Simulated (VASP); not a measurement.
# Zn33S31 (a cell with a defect) in VASP: a series of runs

Zn33S31 (a cell with a defect) is run at these levels: PBEsol; tasks: relaxation of the atoms, single point.

Program: VASP 6.6.1. These are calculated values, not measurements. Logs are shortened: lines on timing, memory, paths and dates and some standing lists are left out, and cuts for length are marked.

## (1) The cell of the first run

The cell holds a defect, 64 atoms: a = 10.713 Å, b = 10.713 Å, c = 10.713 Å, α = 90.00°, β = 90.00°, γ = 90.00°.

## (2) Relaxation of the atoms, PBEsol

The input, INCAR:

```
PREC     = Accurate       # precision mode
ENCUT    = 520            # plane-wave cutoff, eV
EDIFF    = 1E-7           # SCF threshold, eV
ISMEAR   = -1             # smearing method
SIGMA    = 0.05           # smearing width, eV
LREAL    = Auto         
LASPH    = True           # aspherical terms in the spheres
NELM     = 100            # most SCF steps
ALGO     = Normal         # electronic algorithm
ISIF     = 2              # what is computed and relaxed
LWAVE    = False          # write WAVECAR
LCHARG   = False          # write CHGCAR
GGA      = PS             # functional
IBRION   = 2              # ionic algorithm
NSW      = 100            # ionic steps
EDIFFG   = -0.03          # ionic threshold
NELECT   = 580.0        
ISYM     = 0            
NCORE    = 2
```

The input, KPOINTS:

```
Automatic mesh
0
Gamma
  1 1 1
  0.25 0.25 0.25
```

The input, POSCAR:

```
Zn33S31
1.0
   10.7125360000      0.0000000000      0.0000000000
    0.0000000000     10.7125360000      0.0000000000
    0.0000000000      0.0000000000     10.7125360000
Zn S
33 31
Direct
    0.0017410000      0.0033000000      0.0009500000
    0.9970420000      0.0000280000      0.5033800000
    0.0022280000      0.5010620000      0.0004090000
    0.9999240000      0.4999050000      0.4991690000
    0.4971700000      0.0003900000      0.9980240000
    0.5016190000      0.0034760000      0.4997160000
    0.4984470000      0.4993530000      0.0006880000
    0.4997950000      0.5000690000      0.5020560000
    0.6250970000      0.6225380000      0.6251140000
    0.2486420000      0.2504990000      0.9968180000
    0.2504110000      0.2483050000      0.4986820000
    0.2490150000      0.7499550000      0.9992730000
    0.2498200000      0.7510940000      0.4991260000
    0.7470110000      0.2506610000      0.9978520000
    0.7499160000      0.2547790000      0.4986200000
    0.7505120000      0.7520150000      0.0004690000
    0.7496020000      0.7493120000      0.4965500000
    0.2489370000      0.9999190000      0.2484030000
    0.2509440000      0.0014670000      0.7497080000
    0.2508920000      0.4994310000      0.2484270000
    0.2511950000      0.4985040000      0.7490080000
    0.7527090000      0.0011820000      0.2529860000
    0.7451040000      0.0009510000      0.7502760000
    0.7511330000      0.5002580000      0.2531510000
    0.7517780000      0.4978270000      0.7478680000
    0.0015990000      0.2494230000      0.2502290000
    0.9998120000      0.2510400000      0.7520730000
    0.9991720000      0.7526550000      0.2496560000
    0.0005830000      0.7495070000      0.7483400000
    0.4989040000      0.2498790000      0.2498800000
    0.5019650000      0.2479190000      0.7519550000
    0.4980180000      0.7506680000      0.2481750000
    0.4962610000      0.7484440000      0.7500960000
    0.1262360000      0.1261030000      0.1235910000
    0.1243250000      0.1278250000      0.6288950000
    0.1231110000      0.6247880000      0.1272430000
    0.1240620000      0.6231090000      0.6244790000
    0.6247930000      0.1239460000      0.1256750000
    0.6218360000      0.1228390000      0.6208120000
    0.6254940000      0.6218130000      0.1249970000
    0.3757160000      0.3754830000      0.1205160000
    0.3708250000      0.3775240000      0.6237920000
    0.3772420000      0.8772160000      0.1245330000
    0.3742300000      0.8756960000      0.6249420000
    0.8786960000      0.3729070000      0.1287530000
    0.8738220000      0.3712090000      0.6267870000
    0.8723460000      0.8762530000      0.1239840000
    0.8764720000      0.8767400000      0.6218690000
    0.3757800000      0.1242210000      0.3751730000
    0.3753830000      0.1258240000      0.8713480000
    0.3724950000      0.6259830000      0.3755320000
    0.3745240000      0.6258160000      0.8744020000
    0.8737580000      0.1261570000      0.3741240000
    0.8757760000      0.1273570000      0.8749280000
    0.8730100000      0.6240720000      0.3746180000
    0.8740440000      0.6253840000      0.8743650000
    0.1224960000      0.3741000000      0.3770180000
    0.1247860000      0.3766300000      0.8776900000
    0.1255400000      0.8778290000      0.3751080000
    0.1266580000      0.8752050000      0.8751180000
    0.6253390000      0.3737140000      0.3755830000
    0.6232220000      0.3764920000      0.8768180000
    0.6267210000      0.8748310000      0.3744280000
    0.6275390000      0.8774250000      0.8734420000
```

Potentials or basis: VASP PAW PBE potentials, release 64 (Zn, S).

Command:

```console
$ cat potpaw_PBE.64/Zn/POTCAR potpaw_PBE.64/S/POTCAR > POTCAR
$ mpirun -np 8 vasp_std > vasp.out
```

OUTCAR:

```text
PREC = Accurate
   ENCUT = 520
   EDIFF = 1E-7
   ISMEAR = -1
   LREAL = Auto
   LASPH = True
   NELM = 100
   ISIF = 2
   GGA = PS
   IBRION = 2
   NSW = 100
   EDIFFG = -0.03
   NELECT = 580.0
   ISYM = 0

 ion  position               nearest neighbor table
   1  0.002  0.003  0.001-  34 2.29  54 2.33  60 2.34  47 2.35
   2  0.997  0.000  0.503-  48 2.24  53 2.34  59 2.34  35 2.35
   3  0.002  0.501  0.000-  58 2.29  36 2.30  56 2.34  45 2.35
   4  1.000  0.500  0.499-  57 2.29  37 2.30  55 2.32  46 2.37
   5  0.497  0.000  0.998-  43 2.29  50 2.31  64 2.34  38 2.34
   6  0.502  0.003  0.500-  39 2.23  49 2.30  63 2.34  44 2.35
[... 56 lines left out ...]
  63  0.627  0.875  0.374-  17 2.29  22 2.31   6 2.34  32 2.35
  64  0.628  0.877  0.873-  23 2.25  16 2.32   5 2.34  33 2.37

IMPORTANT INFORMATION: All symmetrisations will be switched off!
NOSYMM: (Re-)initialisation of all symmetry stuff for point group C_1.

----------------------------------------------------------------------------------------

                                     Primitive cell

  volume of cell :    1229.3538

  direct lattice vectors                    reciprocal lattice vectors
    10.712536000  0.000000000  0.000000000     0.093348578  0.000000000  0.000000000
     0.000000000 10.712536000  0.000000000     0.000000000  0.093348578  0.000000000
     0.000000000  0.000000000 10.712536000     0.000000000  0.000000000  0.093348578

  length of vectors
    10.712536000 10.712536000 10.712536000     0.093348578  0.093348578  0.093348578

  position of ions in fractional coordinates (direct lattice)
     0.001741000  0.003300000  0.000950000
     0.997042000  0.000028000  0.503380000
     0.002228000  0.501062000  0.000409000
     0.999924000  0.499905000  0.499169000
     0.497170000  0.000390000  0.998024000
     0.501619000  0.003476000  0.499716000
[... 56 lines left out ...]
     0.626721000  0.874831000  0.374428000
     0.627539000  0.877425000  0.873442000

  ion indices of the primitive-cell ions
   primitive index   ion index
                 1           1
                 2           2
                 3           3
                 4           4
                 5           5
                 6           6
[... 56 lines left out ...]
                63          63
                64          64

----------------------------------------------------------------------------------------

 KPOINTS: Automatic mesh

Automatic generation of k-mesh.
 Grid dimensions read from file:
 generate k-points for:    1    1    1

 Generating k-lattice:

  Cartesian coordinates                     Fractional coordinates (reciprocal lattice)
     0.093348578  0.000000000  0.000000000     1.000000000  0.000000000  0.000000000
     0.000000000  0.093348578  0.000000000     0.000000000  1.000000000  0.000000000
     0.000000000  0.000000000  0.093348578     0.000000000  0.000000000  1.000000000

  Length of vectors
     0.093348578  0.093348578  0.093348578

  Shift w.r.t. Gamma in fractional coordinates (k-lattice)
     0.250000000  0.250000000  0.250000000

 Subroutine IBZKPT returns following result:
 ===========================================

 Found      4 irreducible k-points:

 Following reciprocal coordinates:
            Coordinates               Weight
  0.250000  0.250000  0.250000      2.000000
 -0.250000  0.250000  0.250000      2.000000
 -0.250000 -0.250000  0.250000      2.000000
  0.250000 -0.250000  0.250000      2.000000
   k-points           NKPTS =      4   k-points in BZ     NKDIM =      4   number of bands    NBANDS=    348
   number of dos      NEDOS =    301   number of ions     NIONS =     64
   total plane-waves  NPLWV = 512000
   dimension x,y,z NGX =    80 NGY =   80 NGZ =   80
   dimension x,y,z NGXF=   160 NGYF=  160 NGZF=  160
   ions per type =              33  31
   NGX,Y,Z   is equivalent  to a cutoff of  12.42, 12.42, 12.42 a.u.
   NGXF,Y,Z  is equivalent  to a cutoff of  24.83, 24.83, 24.83 a.u.
 SYSTEM =  unknown system
   PREC   = accura    normal or accurate (medium, high low for compatibility)
   ISTART =      0    job   : 0-new  1-cont  2-samecut
   ICHARG =      2    charge: 1-file 2-atom 10-const
   ISPIN  =      1    spin polarized calculation?
   LNONCOLLINEAR =      F non collinear calculations
   LSORBIT =      F    spin-orbit coupling
   LASPH  =      T    aspherical Exc in radial PAW
   ENCUT  =  520.0 eV  38.22 Ry    6.18 a.u.  19.92 19.92 19.92*2*pi/ulx,y,z
   NELM   =    100;   NELMIN=  2; NELMDL= -5     # of ELM steps
   EDIFF  = 0.1E-06   stopping-criterion for ELM
   LREAL  =      T    real-space projection
   EDIFFG = -.3E-01   stopping-criterion for IOM
   NSW    =    100    number of steps for IOM
   IBRION =      2    ionic relax: 0-MD 1-quasi-New 2-CG
   NFREE  =      1    steps in history (QN), initial steepest desc. (CG)
   ISIF   =      2    stress and relaxation
   ISYM   =      0    0-nonsym 1-usesym 2-fastsym
   POTIM  = 0.5000    time-step for ionic-motion
   TEBEG  =    0.0;   TEEND  =   0.0 temperature during run
   PSTRESS=    0.0 pullay stress
   NELECT =     580.0000    total number of electrons
   NUPDOWN=      -1.0000    fix difference up-down
   EMIN   =  10.00;   EMAX   =-10.00  energy-range for DOS
   EFERMI =   0.00;   METHOD = LEGACY
   ISMEAR =    -1;   SIGMA  =   0.05  broadening in eV -4-tet -1-fermi 0-gaus
   EFERMI_NEDOS =   21; number of points for ismear=-14 and -15
   IALGO  =     38    algorithm
   IMIX   =      4    mixing-type and parameters
     AMIX     =   0.40;   BMIX     =  1.00
     AMIX_MAG =   1.60;   BMIX_MAG =  1.00
  volume/ion in A,a.u.               =      19.21       129.63
  Fermi-wavevector in a.u.,A,eV,Ry     =   1.274457  2.408375 22.099137  1.624241
  Thomas-Fermi vector in A             =   2.407224
   LORBIT       =      0    0 simple, 1 ext, 2 COOP (PROOUT), +10 PAW based schemes
   GGA     = PS    functional components
   LHFCALC =     F    Hartree Fock is set to
   AEXX    =    0.0000 exact exchange contribution
   IVDW    =     0    specifies the selected vdW correction
   LEPSILON=     F    determine dielectric tensor
   LRPA    =     F    only Hartree local field effects (RPA)
 conjugate gradient relaxation of ions
 non-spin polarized calculation
  energy-cutoff  :      520.00
  volume of cell :     1229.35
 maximum number of plane-waves:     33149
   NGX = 39   NGY = 39   NGZ = 39

--------------------------------------- Ionic step        1  -------------------------------------------

 number of electron     580.0000297 magnetization

 Free energy of the ion-electron system (eV)
  ---------------------------------------------------
  ext. energy  EPLUGINS =         0.00000000
  ---------------------------------------------------
  free energy    TOTEN  =      -241.01269163 eV

  energy without entropy =     -241.01252209  energy(sigma->0) =     -241.01260686

------------------------ aborting loop because EDIFF is reached ----------------------------------------

  FORCE on cell =-STRESS in cart. coord.  units (eV):
  Direction    XX          YY          ZZ          XY          YZ          ZX
  --------------------------------------------------------------------------------------
  -------------------------------------------------------------------------------------
  Total      -12.6821531    -12.6932874    -12.8505394     -0.0903107      0.0062871      0.4799313
  in kB      -16.5282431    -16.5427541    -16.7476956     -0.1176991      0.0081937      0.6254790
  external PRESSURE =     -16.6062309 kB  Pullay stress =       0.0000000 kB
[... 275 lines left out ...]
  FREE ENERGIE OF THE ION-ELECTRON SYSTEM (eV)
  ---------------------------------------------------
  free  energy   TOTEN  =      -242.3220463907 eV

  energy  without entropy=     -242.3220461918  energy(sigma->0) =     -242.32204629

[... ionic steps 4 to 9 ...]

--------------------------------------- Ionic step       10  -------------------------------------------

 number of electron     580.0000256 magnetization

------------------------ aborting loop because EDIFF is reached ----------------------------------------

  FORCE on cell =-STRESS in cart. coord.  units (eV):
  Direction    XX          YY          ZZ          XY          YZ          ZX
  --------------------------------------------------------------------------------------
  -------------------------------------------------------------------------------------
  Total       -9.9085520     -9.9421530     -9.9207847     -0.0271075     -0.0435545      0.0150718
  in kB      -12.9134978    -12.9572888    -12.9294403     -0.0353283     -0.0567631      0.0196425
  external PRESSURE =     -12.9334090 kB  Pullay stress =       0.0000000 kB
[... 181 lines left out ...]
  energy  without entropy=     -242.7731507728  energy(sigma->0) =     -242.77315077

--------------------------------------- Ionic step       12  -------------------------------------------

 number of electron     580.0000253 magnetization

 Free energy of the ion-electron system (eV)
  ---------------------------------------------------
  ext. energy  EPLUGINS =         0.00000000
  ---------------------------------------------------
  free energy    TOTEN  =      -242.77413024 eV

  energy without entropy =     -242.77413023  energy(sigma->0) =     -242.77413023

 E-fermi :   3.0569     XC(G=0):  -9.9498

 val. band max:        1.9836333586   @ k =  -0.2500  -0.2500   0.2500
 cond. band min:       4.0935701311   @ k =  -0.2500  -0.2500   0.2500
 fundamental gap:      2.1099367725
 Fermi energy:         3.0569242391

 k-point     1 :       0.2500    0.2500    0.2500
  band No.  band energies     occupation
      1     -11.0398      2.00000
      2     -10.7739      2.00000
      3     -10.7735      2.00000
      4     -10.7088      2.00000
      5     -10.5320      2.00000
      6     -10.5315      2.00000
[... 1209 lines left out ...]
    301       6.1811      0.00000
    302       6.2524      0.00000
 [bands above 302 left out]

------------------------ aborting loop because EDIFF is reached ----------------------------------------

  FORCE on cell =-STRESS in cart. coord.  units (eV):
  Direction    XX          YY          ZZ          XY          YZ          ZX
  --------------------------------------------------------------------------------------
  -------------------------------------------------------------------------------------
  Total       -9.8740746     -9.9024805     -9.8842874     -0.0163435     -0.0225080      0.0187888
  in kB      -12.8685645    -12.9055850    -12.8818745     -0.0213000     -0.0293339      0.0244869
  external PRESSURE =     -12.8853413 kB  Pullay stress =       0.0000000 kB
[... 79 lines left out ...]
  FREE ENERGIE OF THE ION-ELECTRON SYSTEM (eV)
  ---------------------------------------------------
  free  energy   TOTEN  =      -242.7741302363 eV

  energy  without entropy=     -242.7741302320  energy(sigma->0) =     -242.77413023

 reached required accuracy - stopping structural energy minimisation
```

Wall time 1.5 h (8 MPI ranks of Intel Xeon Platinum 8259CL at 2.50GHz (Skylake/Cascade Lake), shared host); peak memory 0.39 GiB.

What came out:

| Item | Value |
| --- | --- |
| Free energy | -242.7741 eV |
| Energy gained by relaxing | 27.5 meV/atom |
| Ionic steps | 12 |
| Largest force after relaxing | 0.015 eV/Å |

Forces on the atoms (eV/Å):
```
Zn   0.003  0.002  0.000
Zn   0.001 -0.004 -0.011
Zn   0.003 -0.013 -0.006
Zn  -0.001  0.007  0.000
Zn  -0.009  0.007  0.007
Zn   0.002  0.002  0.005
Zn   0.003 -0.001 -0.005
Zn  -0.004 -0.002 -0.006
Zn  -0.005 -0.001 -0.005
Zn  -0.003 -0.004  0.012
Zn  -0.001  0.006 -0.006
Zn   0.000  0.006  0.002
Zn   0.005 -0.007  0.009
Zn   0.008 -0.005 -0.003
Zn  -0.003 -0.002  0.009
Zn  -0.004 -0.009 -0.002
Zn   0.005  0.006  0.000
Zn  -0.007  0.007  0.003
Zn  -0.005  0.007  0.006
Zn   0.001 -0.003  0.000
Zn  -0.001  0.000 -0.005
Zn   0.001  0.001 -0.005
Zn  -0.004  0.004 -0.002
Zn  -0.005  0.007 -0.003
Zn  -0.003  0.002 -0.001
Zn  -0.001  0.006 -0.001
Zn   0.003 -0.004 -0.002
Zn   0.007 -0.002 -0.008
Zn   0.005 -0.008 -0.004
Zn  -0.006  0.001  0.000
Zn   0.000  0.002 -0.002
Zn   0.002 -0.001  0.006
Zn   0.000  0.004  0.004
S   -0.003 -0.001  0.008
S    0.005 -0.001 -0.007
S   -0.001  0.000 -0.007
S    0.000  0.003  0.004
S    0.001  0.002 -0.001
S    0.005  0.001  0.009
S    0.000  0.003 -0.003
S    0.000 -0.005  0.004
S    0.001  0.004 -0.008
S   -0.002  0.008  0.000
S    0.001  0.000  0.006
S   -0.001  0.001 -0.002
S   -0.007  0.000  0.003
S    0.002  0.002  0.001
S    0.004  0.005 -0.011
S   -0.001  0.002  0.003
S   -0.004 -0.004  0.008
S    0.007 -0.012  0.007
S    0.008  0.004 -0.001
S    0.000 -0.002 -0.001
S    0.005 -0.001  0.003
S   -0.005 -0.002  0.004
S   -0.003 -0.005 -0.003
S   -0.004 -0.004 -0.005
S   -0.002 -0.006 -0.008
S    0.004 -0.005 -0.008
S    0.002  0.001  0.003
S    0.000  0.001  0.001
S    0.003  0.001  0.000
S    0.003  0.003  0.008
S    0.001  0.000  0.004
```

The path:
| step | energy change (eV) | largest force (eV/Å) | pressure (GPa) |
| --- | --- | --- | --- |
| 1 | 0.0000 | 2.2598 | -1.66 |
| 2 | -1.0255 | 1.2333 | -1.66 |
| 3 | -1.3094 | 0.6261 | -1.48 |
| 4 | -1.5231 | 0.4515 | -1.47 |
| 5 | -1.6666 | 0.3159 | -1.42 |
| 6 | -1.7358 | 0.1214 | -1.36 |
| 7 | -1.7420 | 0.1295 | -1.33 |
| 8 | -1.7560 | 0.0600 | -1.31 |
| 9 | -1.7572 | 0.0963 | -1.30 |
| 10 | -1.7604 | 0.0339 | -1.29 |
| 11 | -1.7605 | 0.0349 | -1.29 |
| 12 | -1.7614 | 0.0155 | -1.29 |

Final structure:
```
Zn S
1.0
    10.71254    0.00000    0.00000
     0.00000   10.71254    0.00000
     0.00000    0.00000   10.71254
Zn S
33 31
Direct
  0.00016 0.00091 0.00009
  0.00104 0.00237 0.49944
  0.00129 0.49973 0.00220
  0.00321 0.50006 0.49980
  0.49881 0.00177 0.00112
  0.49981 0.00333 0.49936
  0.49975 0.50047 0.00304
  0.47687 0.47816 0.47739
  0.62542 0.62507 0.62560
  0.24953 0.24994 0.99970
  0.24819 0.24824 0.49897
  0.24780 0.75126 0.00145
  0.24602 0.75051 0.49939
  0.75059 0.24878 0.00174
  0.74971 0.24743 0.49950
  0.74969 0.75059 0.00305
  0.77212 0.77262 0.47717
  0.24940 0.00054 0.24899
  0.24841 0.00163 0.75074
  0.24813 0.49910 0.24820
  0.24632 0.50029 0.74984
  0.75094 0.00204 0.24831
  0.74957 0.00367 0.74964
  0.74993 0.50006 0.24673
  0.77300 0.47734 0.77295
  0.00074 0.24945 0.24926
  0.00132 0.24894 0.75149
  0.00108 0.75189 0.24864
  0.00290 0.75035 0.74977
  0.49856 0.24868 0.24806
  0.50006 0.24708 0.74953
  0.49979 0.75009 0.24610
  0.47680 0.77274 0.77214
  0.12509 0.12526 0.12434
  0.12464 0.12544 0.62542
  0.12465 0.62565 0.12545
  0.12471 0.62533 0.62470
  0.62463 0.12515 0.12487
  0.62473 0.12529 0.62428
  0.62504 0.62512 0.12475
  0.37457 0.37520 0.12480
  0.37341 0.37404 0.62762
  0.37463 0.87529 0.12432
  0.37344 0.87644 0.62167
  0.87509 0.37490 0.12487
  0.87618 0.37398 0.62213
  0.87490 0.87566 0.12493
  0.87568 0.87638 0.62762
  0.37451 0.12535 0.37444
  0.37485 0.12512 0.87462
  0.37326 0.62830 0.37330
  0.37322 0.62257 0.87611
  0.87500 0.12528 0.37467
  0.87456 0.12557 0.87503
  0.87615 0.62248 0.37361
  0.87616 0.62817 0.87634
  0.12521 0.37489 0.37475
  0.12436 0.37561 0.87542
  0.12419 0.87616 0.37486
  0.12490 0.87547 0.87487
  0.62709 0.37426 0.37355
  0.62206 0.37407 0.87608
  0.62208 0.87633 0.37316
  0.62731 0.87641 0.87570
```

Caveat: the cell carries a net charge on a neutralising background, which shifts energy and pressure; the cell is charged against a uniform background, so pressure and absolute levels hang on convention; the PAW data sets were made with another functional, which shifts forces and pressure a little.

[end of part 1 of 2]
